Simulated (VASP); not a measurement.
# Ti (P6/mmm) in VASP: elastic constants with LDA

Aim: the elastic constants of Ti with LDA.

Everything below comes from runs of VASP 6.6.1. Logs are shortened: lines on timing, memory, paths and dates and some standing lists are left out, and cuts for length are marked.

**1. The cell of the first run**

Symmetry: P6/mmm, No. 191, hexagonal system. The conventional cell has a = 4.567 Å, b = 4.567 Å, c = 2.826 Å, α = 90.00°, β = 90.00°, γ = 120.00°. Ti (site symmetry -6m2) has 11 Ti at 2.64 to 2.99 Å within 3.5 Å. Ti (site symmetry 6/mmm) has 14 Ti at 2.83 to 2.99 Å within 3.7 Å.

This isn't the form of Ti at room conditions, which is hcp.

**2. Elastic constants, LDA**

INCAR reads:

```
SYSTEM = Ti
  ALGO = Normal
  EDIFF = 1E-8
  ENCUT = 600
  GGA = CA
  IBRION = 6
  ISIF = 3
  ISMEAR = -1
  LASPH = .True.
  LCHARG = .True.
  LREAL = .False.
  LWAVE = .False.
  NBANDS = 25
  NELM = 60
  NFREE = 2
  NSW = 1
  POTIM = 0.015
  PREC = Accurate
  SIGMA = 0.05
```

KPOINTS reads:

```
k-points
0
Gamma
  5 5 7
  0 0 0
```

POSCAR reads:

```
Ti
1.0
    4.5673748306      0.0000000000      0.0000000000
   -2.2836874153      3.9554626319      0.0000000000
    0.0000000000      0.0000000000      2.8262442700
Ti
3
Direct
    0.6666666667      0.3333333333      0.5000000000
    0.3333333333      0.6666666667      0.5000000000
    0.0000000000      0.0000000000      0.0000000000
```

Potentials or basis: VASP PAW LDA potentials, release 64 (Ti_sv).

Launch:

```
cat potpaw_LDA.64/Ti_sv/POTCAR > POTCAR
mpirun -np 1 vasp_std > vasp.out
```

OUTCAR:

```text
SYSTEM = Ti
   EDIFF = 1E-8
   ENCUT = 600
   GGA = CA
   IBRION = 6
   ISIF = 3
   ISMEAR = -1
   LASPH = .True.
   LREAL = .False.
   NELM = 60
   NFREE = 2
   NSW = 1
   POTIM = 0.015
   PREC = Accurate

 ion  position               nearest neighbor table
   1  0.667  0.333  0.500-   2 2.64   2 2.64   2 2.64
   2  0.333  0.667  0.500-   1 2.64   1 2.64   1 2.64
   3  0.000  0.000  0.000-

  LATTYP: Found a hexagonal cell.
 ALAT       =     4.5673748306
 C/A-ratio  =     0.6187896494

  Lattice vectors:

 A1 = (   4.5673748306,   0.0000000000,   0.0000000000)
 A2 = (  -2.2836874153,   3.9554626319,   0.0000000000)
 A3 = (   0.0000000000,   0.0000000000,   2.8262442700)

Analysis of symmetry for initial positions (statically):
=====================================================================
 Subroutine PRICEL returns:
 Original cell was already a primitive cell.

 Routine SETGRP: Setting up the symmetry group for a
 hexagonal supercell.

 Subroutine GETGRP returns: Found 24 space group operations
 (whereof 24 operations were pure point group operations)
 out of a pool of 24 trial point group operations.

The static configuration has the point symmetry D_6h.

Analysis of symmetry for dynamics (positions and initial velocities):
=====================================================================
 Subroutine PRICEL returns:
 Original cell was already a primitive cell.

 Routine SETGRP: Setting up the symmetry group for a
 hexagonal supercell.

 Subroutine GETGRP returns: Found 24 space group operations
 (whereof 24 operations were pure point group operations)
 out of a pool of 24 trial point group operations.

The dynamic configuration has the point symmetry D_6h.

 Subroutine INISYM returns: Found 24 space group operations
 (whereof 24 operations are pure point group operations),
 and found     1 'primitive' translations

----------------------------------------------------------------------------------------

                                     Primitive cell

  volume of cell :      51.0592

  direct lattice vectors                    reciprocal lattice vectors
     4.567374831  0.000000000  0.000000000     0.218944150  0.126407464  0.000000000
    -2.283687415  3.955462632  0.000000000     0.000000000  0.252814928  0.000000000
     0.000000000  0.000000000  2.826244270     0.000000000  0.000000000  0.353826458

  length of vectors
     4.567374831  4.567374831  2.826244270     0.252814928  0.252814928  0.353826458

  position of ions in fractional coordinates (direct lattice)
     0.666666667  0.333333333  0.500000000
     0.333333333  0.666666667  0.500000000
     0.000000000  0.000000000  0.000000000

  ion indices of the primitive-cell ions
   primitive index   ion index
                 1           1
                 2           2
                 3           3

----------------------------------------------------------------------------------------

 KPOINTS: k-points

Automatic generation of k-mesh.
 Grid dimensions read from file:
 generate k-points for:    5    5    7

 Generating k-lattice:

[... 75 lines left out ...]
     AMIX     =   0.40;   BMIX     =  1.00
     AMIX_MAG =   1.60;   BMIX_MAG =  1.00
  volume/ion in A,a.u.               =      17.02       114.85
  Fermi-wavevector in a.u.,A,eV,Ry     =   1.457084  2.753489 28.886426  2.123092
  Thomas-Fermi vector in A             =   2.573926
   LORBIT       =      0    0 simple, 1 ext, 2 COOP (PROOUT), +10 PAW based schemes
   GGA     = CA    functional components
   LHFCALC =     F    Hartree Fock is set to
   AEXX    =    0.0000 exact exchange contribution
   IVDW    =     0    specifies the selected vdW correction
   LEPSILON=     F    determine dielectric tensor
   LRPA    =     F    only Hartree local field effects (RPA)
 finite differences with symmetry
 non-spin polarized calculation
  energy-cutoff  :      600.00
  volume of cell :       51.06
 maximum number of plane-waves:      1728
   NGX = 19   NGY = 19   NGZ = 11

--------------------------------------- Ionic step        1  -------------------------------------------

 number of electron      35.9999989 magnetization

 Free energy of the ion-electron system (eV)
  ---------------------------------------------------
  ext. energy  EPLUGINS =         0.00000000
  ---------------------------------------------------
  free energy    TOTEN  =       -25.62563405 eV

  energy without entropy =      -25.59586672  energy(sigma->0) =      -25.61075038

------------------------ aborting loop because EDIFF is reached ----------------------------------------

  FORCE on cell =-STRESS in cart. coord.  units (eV):
  Direction    XX          YY          ZZ          XY          YZ          ZX
  --------------------------------------------------------------------------------------
  -------------------------------------------------------------------------------------
  Total       -2.6970071     -2.6970071     -2.3388927      0.0000000     -0.0000000     -0.0000000
  in kB      -84.6289664    -84.6289664    -73.3917511      0.0000000     -0.0000000     -0.0000000
  external PRESSURE =     -80.8832280 kB  Pullay stress =       0.0000000 kB
[... 92 lines left out ...]
  FREE ENERGIE OF THE ION-ELECTRON SYSTEM (eV)
  ---------------------------------------------------
  free  energy   TOTEN  =       -25.6601795811 eV

  energy  without entropy=      -25.6313928756  energy(sigma->0) =      -25.64578623

[... ionic steps 4 to 18 ...]

--------------------------------------- Ionic step       19  -------------------------------------------

 number of electron      35.9999990 magnetization

------------------------ aborting loop because EDIFF is reached ----------------------------------------
[... 69 lines left out ...]
--------------------------------------- Ionic step       21  -------------------------------------------

 number of electron      35.9999991 magnetization

 Free energy of the ion-electron system (eV)
  ---------------------------------------------------
  ext. energy  EPLUGINS =         0.00000000
  ---------------------------------------------------
  free energy    TOTEN  =       -25.62505176 eV

  energy without entropy =      -25.59526177  energy(sigma->0) =      -25.61015676

 E-fermi :   8.1686     XC(G=0): -11.8807

 val. band max:        8.1619913281   @ k =   0.2000   0.2000   0.0000
 cond. band min:       8.1784748134   @ k =   0.4000   0.0000   0.1429
 fundamental gap:      0.0164834853
 Fermi energy:         8.1685544412

 k-point     1 :       0.0000    0.0000    0.0000
  band No.  band energies     occupation
      1     -47.9804      2.00000
      2     -47.7160      2.00000
      3     -47.5411      2.00000
      4     -24.6893      2.00000
      5     -24.6893      2.00000
      6     -24.5802      2.00000
[... 579 lines left out ...]
  FREE ENERGIE OF THE ION-ELECTRON SYSTEM (eV)
  ---------------------------------------------------
  free  energy   TOTEN  =       -25.6250517591 eV

  energy  without entropy=      -25.5952617657  energy(sigma->0) =      -25.61015676

 INTERNAL STRAIN TENSORS FROM STRAINED CELLS
 ============================================

 INTERNAL STRAIN TENSOR FOR ION    1 for displacements in x,y,z  (eV/Angst):
          X           Y           Z          XY          YZ          ZX
  --------------------------------------------------------------------------------
  x    -0.00000     0.00000     0.00000    -0.46025     0.00000     0.00000
  y    -0.44203     0.46188     0.00000    -0.00017    -0.00002     0.00025
  z     0.00000     0.00000    -0.00000    -0.00000     0.00005    -0.00000

 INTERNAL STRAIN TENSORS FROM DISPLACED ATOMS
 ============================================

 INTERNAL STRAIN TENSOR FOR ION    1 for displacements in x,y,z  (eV/Angst):
          X           Y           Z          XY          YZ          ZX
  --------------------------------------------------------------------------------
  x     0.00000     0.00000     0.00000    -0.48455     0.00000     0.00000
  y    -0.48455     0.48455     0.00000    -0.00000     0.00000     0.00000
  z     0.00000     0.00000     0.00000     0.00000     0.00000     0.00000

 INTERNAL STRAIN TENSOR FOR ION    3 for displacements in x,y,z  (eV/Angst):
          X           Y           Z          XY          YZ          ZX
  --------------------------------------------------------------------------------
  x     0.00000     0.00000     0.00000     0.00000     0.00000     0.00000
  y     0.00000     0.00000     0.00000     0.00000     0.00000     0.00000
  z     0.00000     0.00000     0.00000     0.00000     0.00000     0.00000

 Eigenvectors and eigenvalues of the dynamical matrix
 ----------------------------------------------------

   1 f  =    6.297534 THz    39.568573 2PiTHz  210.063122 cm-1    26.044496 meV
             X         Y         Z           dx          dy          dz
      2.283687  1.318488  1.413122     0.000000   -0.000000    0.408066
     -0.000000  2.636975  1.413122     0.000000   -0.000000    0.408066
      0.000000  0.000000  0.000000    -0.000000    0.000000   -0.816679
[... 43 lines left out ...]
   9 f/i=    0.004158 THz     0.026123 2PiTHz    0.138681 cm-1     0.017194 meV
             X         Y         Z           dx          dy          dz
      2.283687  1.318488  1.413122    -0.049184   -0.575731    0.000000
     -0.000000  2.636975  1.413122    -0.049184   -0.575731    0.000000
      0.000000  0.000000  0.000000    -0.049062   -0.574302    0.000000

--------------------------------------------------------------------------------------------------------

 ELASTIC MODULI CONTR FROM IONIC RELAXATION (kBar)
 Direction    XX          YY          ZZ          XY          YZ          ZX
 --------------------------------------------------------------------------------
 XX          -3.1467      3.1467      0.0000      0.0000      0.0000      0.0000
 YY           3.1467     -3.1467     -0.0000     -0.0000      0.0000      0.0000
 ZZ           0.0000     -0.0000     -0.0000     -0.0000      0.0000      0.0000
 XY           0.0000     -0.0000     -0.0000     -3.1467      0.0000      0.0000
 YZ           0.0000      0.0000      0.0000      0.0000      0.0000      0.0000
 ZX           0.0000      0.0000      0.0000      0.0000      0.0000      0.0000
 --------------------------------------------------------------------------------

 TOTAL ELASTIC MODULI (kBar)
 Direction    XX          YY          ZZ          XY          YZ          ZX
 --------------------------------------------------------------------------------
 XX        1648.7810    864.1781    515.7667      0.0000     -0.0000     -0.0000
 YY         864.1781   1648.7810    515.7667     -0.0000      0.0000      0.0000
 ZZ         515.7667    515.7667   2259.1070     -0.0000      0.0000      0.0000
 XY           0.0000     -0.0000     -0.0000    392.3015      0.0000      0.0000
 YZ          -0.0000     -0.0000      0.0000      0.0000    474.8666      0.0000
 ZX           0.0000      0.0000      0.0000      0.0000      0.0000    474.8666
 --------------------------------------------------------------------------------
```

Wall time 5.6 min (1 thread of Intel Xeon 6975P-C (Granite Rapids), shared host); peak memory 0.25 GiB.

Results:

| Property | Result |
| --- | --- |
| Voigt bulk modulus | 96 GPa |
| Highest phonon frequency at Γ | 210 cm⁻¹ |

Phonon frequencies in cm⁻¹ (negative: imaginary):
```
              q point                    frequencies
(0.000, 0.000, 0.000)  0 0 0 118 118 128 163 163 210
```

Elastic tensor in Voigt notation (GPa, in the Cartesian axes of the cell as first typed):
```
156  78  44   0   0   0
 78 156  44   0   0   0
 44  44 219   0   0   0
  0   0   0  47   0   0
  0   0   0   0  47   0
  0   0   0   0   0  39
```

Clamped-ion elastic tensor (GPa):
```
157  78  44   0   0   0
 78 157  44   0   0   0
 44  44 219   0   0   0
  0   0   0  47   0   0
  0   0   0   0  47   0
  0   0   0   0   0  40
```

Note on the elastic constants: the pressures along x, y and z are −8.5, −8.5 and −7.3 GPa, from the first "in kB" line of OUTCAR. With IBRION = 6, VASP's tables follow a convention in which the nine constants of the upper-left block (C11, C12, …, C33) lack the cell's pressure, while stability, moduli and sound speeds follow from the slopes of stress against strain, which include it. So each of those nine had the mean of the pressures along its two axes added, and the others, such as C44, are unchanged. For a stress that isn't hydrostatic this is approximate, and the constants may still be off by about 1.1 GPa. That makes C11 156 GPa in place of 165, and the Voigt bulk modulus 96 GPa in place of 104. The table in the OUTCAR excerpt is as VASP printed it.

Caveat: the cell is under stress, which shifts elastic constants.
